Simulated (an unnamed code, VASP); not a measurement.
Nb5N: VASP beside the unnamed code

```
Nb N
1.0
     5.04934    0.00000    0.00000
    -2.52467    4.37286    0.00000
     0.00000    0.00000    5.18794
Nb N
5 1
Direct
  0.33333 0.66667 0.00000
  0.66667 0.33333 0.00000
  0.50000 0.00000 0.50000
  0.50000 0.50000 0.50000
  0.00000 0.50000 0.50000
  0.00000 0.00000 0.00000
```

Change from the starting cell: species swapped into the YNi5 type (P6/mmm, No. 191).

Alike in both runs: functional PBE; k mesh 6 × 6 × 4; occupations gaussian, width 0.1 eV; no spin polarisation.

The unnamed code relaxed the structure, and its values are those at the end. VASP's run is a single point on that final structure, the one shown.

|  | VASP | unnamed code |
| --- | --- | --- |
| version | VASP 6.6.1 | unnamed code |
| potentials or method | VASP PAW PBE potentials, release 64 (Nb_sv, N) | scalar-relativistic, plane waves, PAW |
| plane-wave cutoff (eV) | 520 | 420 |
| valence electrons in the cell | 70 | 70 |

VASP gave:

- gap on the k mesh at the Fermi level (eV): none
- pressure (GPa): -0.2

Estimate the unnamed code's values.

gap on the k mesh at the Fermi level (eV): none; pressure (GPa): 0.0.

A gap of «none» marks a metal or a gap that the smearing closes.

Time and hardware:

- unnamed code: 74 s of wall time on 1 thread of an Arm Neoverse V1, started by `dft run input.yaml --threads 1 --pin off --max-ram 2560MiB --backend cpu --events-out ev --progress --plain --runs-dir out`.

Each time is that of a single run on a shared host, so it is rough. The unnamed code's time covers its whole relaxation, of 13 steps. The unnamed code was a development build. These times show the scale of the cost.
